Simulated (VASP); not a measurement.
# Sb2O in VASP: single point with PBE

Aim: the single point of Sb2O with PBE.

Program: VASP 6.6.1. These are calculated values, not measurements. Logs are shortened: lines on timing, memory, paths and dates and some standing lists are left out, and cuts for length are marked.

## 1. The cell of the first run

The cell holds a slab with vacuum, 3 atoms: a = 3.207 Å, b = 3.207 Å, c = 11.983 Å, α = 90.00°, β = 90.00°, γ = 120.00°.

The cell was generated, and may not be a known phase.

## 2. Single point, PBE

The input, INCAR:

```
PREC = Accurate ; ENCUT = 600
EDIFF = 1E-6 ; ISMEAR = 0
SIGMA = 0.2 ; LREAL = F
LASPH = T ; NELM = 120
ALGO = Normal ; ISIF = 2
LWAVE = F ; LCHARG = F
GGA = PE ; NBANDS = 15
GGA_COMPAT = F
```

The input, KPOINTS:

```
regular mesh
0
Gamma
  8 8 2
```

The input, POSCAR:

```
Sb2O
1.0
    3.2073462473     -0.0000000033      0.0000000000
   -1.6036731208      2.7776433305      0.0000000000
    0.0000000000      0.0000000000     11.9827477081
Sb O
2 1
Direct
    0.3333333333      0.6666666667      0.8543457761
    0.3333333333      0.6666666667      0.1456542239
    0.0000000000      0.0000000000      0.0000000000
```

Potentials or basis: VASP PAW PBE potentials, release 64 (Sb, O).

Command:

```bash
$ cat potpaw_PBE.64/Sb/POTCAR potpaw_PBE.64/O/POTCAR > POTCAR
$ mpirun -np 1 vasp_std > vasp.out
```

OUTCAR:

```text
PREC = Accurate
   ENCUT = 600
   EDIFF = 1E-6
   ISMEAR = 0
   LREAL = F
   LASPH = T
   NELM = 120
   ISIF = 2
   GGA = PE

 ion  position               nearest neighbor table
   1  0.333  0.667  0.854-   3 2.54   3 2.54   3 2.54   2 3.49
   2  0.333  0.667  0.146-   3 2.54   3 2.54   3 2.54   1 3.49
   3  0.000  0.000  0.000-   1 2.54   2 2.54   1 2.54   2 2.54   1 2.54   2 2.54

  LATTYP: Found a hexagonal cell.
 ALAT       =     3.2073462473
 C/A-ratio  =     3.7360318420

  Lattice vectors:

 A1 = (   3.2073462473,  -0.0000000033,   0.0000000000)
 A2 = (  -1.6036731208,   2.7776433305,   0.0000000000)
 A3 = (   0.0000000000,   0.0000000000,  11.9827477081)

Analysis of symmetry for initial positions (statically):
=====================================================================
 Subroutine PRICEL returns:
 Original cell was already a primitive cell.

 Routine SETGRP: Setting up the symmetry group for a
 hexagonal supercell.

 Subroutine GETGRP returns: Found 12 space group operations
 (whereof 12 operations were pure point group operations)
 out of a pool of 24 trial point group operations.

The static configuration has the point symmetry D_3h.

Analysis of symmetry for dynamics (positions and initial velocities):
=====================================================================
 Subroutine PRICEL returns:
 Original cell was already a primitive cell.

 Routine SETGRP: Setting up the symmetry group for a
 hexagonal supercell.

 Subroutine GETGRP returns: Found 12 space group operations
 (whereof 12 operations were pure point group operations)
 out of a pool of 24 trial point group operations.

The dynamic configuration has the point symmetry D_3h.

 Subroutine INISYM returns: Found 12 space group operations
 (whereof 12 operations are pure point group operations),
 and found     1 'primitive' translations

----------------------------------------------------------------------------------------

                                     Primitive cell

  volume of cell :     106.7527

  direct lattice vectors                    reciprocal lattice vectors
     3.207346247 -0.000000003  0.000000000     0.311784236  0.180008712  0.000000000
    -1.603673121  2.777643331  0.000000000     0.000000000  0.360017425  0.000000000
     0.000000000  0.000000000 11.982747708     0.000000000  0.000000000  0.083453313
[... 90 lines left out ...]
   TEBEG  =    0.0;   TEEND  =   0.0 temperature during run
   PSTRESS=    0.0 pullay stress
   NELECT =      16.0000    total number of electrons
   NUPDOWN=      -1.0000    fix difference up-down
   EMIN   =  10.00;   EMAX   =-10.00  energy-range for DOS
   EFERMI =   0.00;   METHOD = LEGACY
   ISMEAR =     0;   SIGMA  =   0.20  broadening in eV -4-tet -1-fermi 0-gaus
   EFERMI_NEDOS =   21; number of points for ismear=-14 and -15
   IALGO  =     38    algorithm
   IMIX   =      4    mixing-type and parameters
     AMIX     =   0.40;   BMIX     =  1.00
     AMIX_MAG =   1.60;   BMIX_MAG =  1.00
  volume/ion in A,a.u.               =      35.58       240.13
  Fermi-wavevector in a.u.,A,eV,Ry     =   0.869605  1.643315 10.288895  0.756212
  Thomas-Fermi vector in A             =   1.988451
   LORBIT       =      0    0 simple, 1 ext, 2 COOP (PROOUT), +10 PAW based schemes
   GGA     = PE    functional components
   LHFCALC =     F    Hartree Fock is set to
   AEXX    =    0.0000 exact exchange contribution
   IVDW    =     0    specifies the selected vdW correction
   LEPSILON=     F    determine dielectric tensor
   LRPA    =     F    only Hartree local field effects (RPA)
 non-spin polarized calculation
 Gauss-broadening in eV      SIGMA  =   0.20
  energy-cutoff  :      600.00
  volume of cell :      106.75
 maximum number of plane-waves:      3588
 NGX is ok and might be reduce to    28

 number of electron      15.9999999 magnetization

 Free energy of the ion-electron system (eV)
  ---------------------------------------------------
  ext. energy  EPLUGINS =         0.00000000
  ---------------------------------------------------
  free energy    TOTEN  =       -13.28501434 eV

  energy without entropy =      -13.24706142  energy(sigma->0) =      -13.26603788

 E-fermi :   3.0515     XC(G=0):  -6.8323

 val. band max:        3.0273360245   @ k =   0.2500   0.2500   0.0000
 cond. band min:       3.0541670101   @ k =   0.3750   0.2500   0.5000
 fundamental gap:      0.0268309856
 Fermi energy:         3.0514801253

 k-point     1 :       0.0000    0.0000    0.0000
  band No.  band energies     occupation
      1     -16.1271      2.00000
      2      -9.0427      2.00000
      3      -7.8589      2.00000
      4      -1.5638      2.00000
      5       0.0046      2.00000
      6       0.0046      2.00000
      7       0.8378      2.00000
      8       4.0302      0.00000
      9       5.8547      0.00000
     10       8.5836      0.00000
     11       8.7555      0.00000
     12       8.7555      0.00000
     13       9.0113      0.00000
     14       9.0113      0.00000
[... 329 lines left out ...]
      2      -5.8097      2.00000
      3      -4.3899      2.00000
      4      -2.7561      2.00000
      5      -2.5813      2.00000
      6      -0.7972      2.00000
      7       0.3501      2.00000
      8       0.4800      2.00000
      9       2.4912      1.99993
     10       3.0542      0.98484
     11       4.8660      0.00000
     12       5.5056      0.00000
     13       9.5092      0.00000
     14       9.6542      0.00000
     15      11.0824      0.00000

------------------------ aborting loop because EDIFF is reached ----------------------------------------

  FORCE on cell =-STRESS in cart. coord.  units (eV):
  Direction    XX          YY          ZZ          XY          YZ          ZX
  --------------------------------------------------------------------------------------
  -------------------------------------------------------------------------------------
  Total       -0.1850587     -0.1850587     -0.2356634      0.0000000      0.0000000     -0.0000000
  in kB       -2.7774193     -2.7774193     -3.5369100      0.0000000      0.0000000     -0.0000000
  external PRESSURE =      -3.0305829 kB  Pullay stress =       0.0000000 kB

 VOLUME and BASIS-vectors are now :
 -----------------------------------------------------------------------------
  energy-cutoff  :      600.00
  volume of cell :      106.75
      direct lattice vectors                 reciprocal lattice vectors
     3.207346247 -0.000000003  0.000000000     0.311784236  0.180008712  0.000000000
    -1.603673121  2.777643331  0.000000000     0.000000000  0.360017425  0.000000000
     0.000000000  0.000000000 11.982747708     0.000000000  0.000000000  0.083453313

 POSITION                                       TOTAL-FORCE (eV/Angst)
 -----------------------------------------------------------------------------------
      0.00000      1.85176     10.23741        -0.000000      0.000000      0.054589
      0.00000      1.85176      1.74534        -0.000000     -0.000000     -0.054589
      0.00000      0.00000      0.00000         0.000000      0.000000      0.000000
 -----------------------------------------------------------------------------------
    total drift:                                0.000000     -0.000000     -0.000000

  FREE ENERGIE OF THE ION-ELECTRON SYSTEM (eV)
  ---------------------------------------------------
  free  energy   TOTEN  =       -13.2850143442 eV

  energy  without entropy=      -13.2470614214  energy(sigma->0) =      -13.26603788
```

stdout:

```text
POSCAR found type information on POSCAR SbO
 POSCAR found :  2 types and       3 ions
 scaLAPACK will be used
 LDA part: xc-table for (Slater+PW92), standard interpolation
 POSCAR, INCAR and KPOINTS ok, starting setup
 FFT: planning ... GRIDC
 FFT: planning ... GRID_SOFT
 FFT: planning ... GRID
 WAVECAR not read
 entering main loop
```

Run time: 37 s. Hardware: 1 thread of Intel Xeon 8481C, shared host; peak memory 0.26 GiB.

What came out:

```
Free energy            : -13.2850 eV
Largest force          : 0.055 eV/Å
Band gap on the k mesh : zero (bands 8 and 9 overlap by 1.54 eV)
```

Forces on the atoms (eV/Å):
```
Sb   0.000  0.000  0.055
Sb   0.000  0.000 -0.055
O    0.000  0.000  0.000
```

Caveat: there is no dipole correction, which matters where the two faces differ; spin-orbit coupling is left out, which moves the levels of the heavy elements.

The gap in the log of VASP goes by the Fermi energy; the results here count the filled bands.